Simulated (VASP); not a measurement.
Write the native input for VASP 6.6.1 that does the following.

```
Task                               : single point
Functional                         : HSE06
Potentials or basis                : VASP PAW PBE potentials, release 64 (Sn_d, S)
Cutoff                             : 400 eV
k mesh                             : 6 × 6 × 4
Occupations                        : gaussian, width 0.01 eV
Spin                               : no spin polarisation
Dipole correction                  : no
Grid for exact exchange (PRECFOCK) : Normal
Further INCAR settings             : ALGO = Normal; EDIFF = 1e-06; NBANDS = 20
Share of exact exchange            : 0.25
Screening parameter                : 0.2079 1/Å
```

Crystal: SnS2.

```
Sn S
1.0
     3.66075    0.00000    0.00000
    -1.83038    3.17031    0.00000
     0.00000    0.00000    5.96178
Sn S
1 2
Direct
  0.00000 0.00000 0.00000
  0.33333 0.66667 0.24559
  0.66667 0.33333 0.75441
```

The input as run:

POSCAR

```
SnS2
1.0
    3.6607548065      0.0000000000      0.0000000000
   -1.8303774033      3.1703066595      0.0000000000
    0.0000000000      0.0000000000      5.9617808569
Sn S
1 2
Direct
    0.0000000000      0.0000000000      0.0000000000
    0.3333333333      0.6666666667      0.2455905360
    0.6666666667      0.3333333333      0.7544094640
```

INCAR.step1

```
PREC = Accurate ; ENCUT = 400
EDIFF = 1E-5 ; ISMEAR = 0
SIGMA = 0.01 ; LREAL = False
LASPH = True ; NELM = 120
ALGO = Normal ; ISIF = 2
LWAVE = True ; LCHARG = False
GGA = PE ; NBANDS = 20
GGA_COMPAT = False ; KPAR = 4
```

INCAR.step2

```
PREC = Accurate ; ENCUT = 400
EDIFF = 1E-6 ; ISMEAR = 0
SIGMA = 0.01 ; LREAL = False
LASPH = True ; NELM = 120
ALGO = Normal ; ISIF = 2
LWAVE = False ; LCHARG = False
GGA = PE ; LHFCALC = True
HFSCREEN = 0.2079 ; PRECFOCK = Normal
ISTART = 1 ; NBANDS = 20
GGA_COMPAT = False ; KPAR = 4
```

KPOINTS

```
Automatic mesh
0
Gamma
  6 6 4
```

Potentials or basis: VASP PAW PBE potentials, release 64 (Sn_d, S).

The run is started by

```bash
$ cat potpaw_PBE.64/Sn_d/POTCAR potpaw_PBE.64/S/POTCAR > POTCAR
$ cp INCAR.step1 INCAR
$ mpirun -np 4 vasp_std > vasp.out
$ cp INCAR.step2 INCAR
$ mpirun -np 4 vasp_std > vasp.out
```

Results of the run:

- Pressure: -0.3 GPa
- Largest force: 0.272 eV/Å
- Band gap on the k mesh: 2.40 eV (least direct gap 2.76 eV)

Caveat: the PAW data sets were made with another functional, which shifts forces and pressure a little; spin-orbit coupling is left out, which moves the levels of the heavy elements; this functional lacks dispersion, which binds layers or chains, so the pressure and a relaxed spacing across them are unreliable.

Wall time 18 min on 4 MPI ranks on Intel(R) Xeon(R) Platinum 8259CL CPU @ 2.50GHz (Skylake/Cascade Lake) (shared host), peak memory 0.27 GiB a rank.
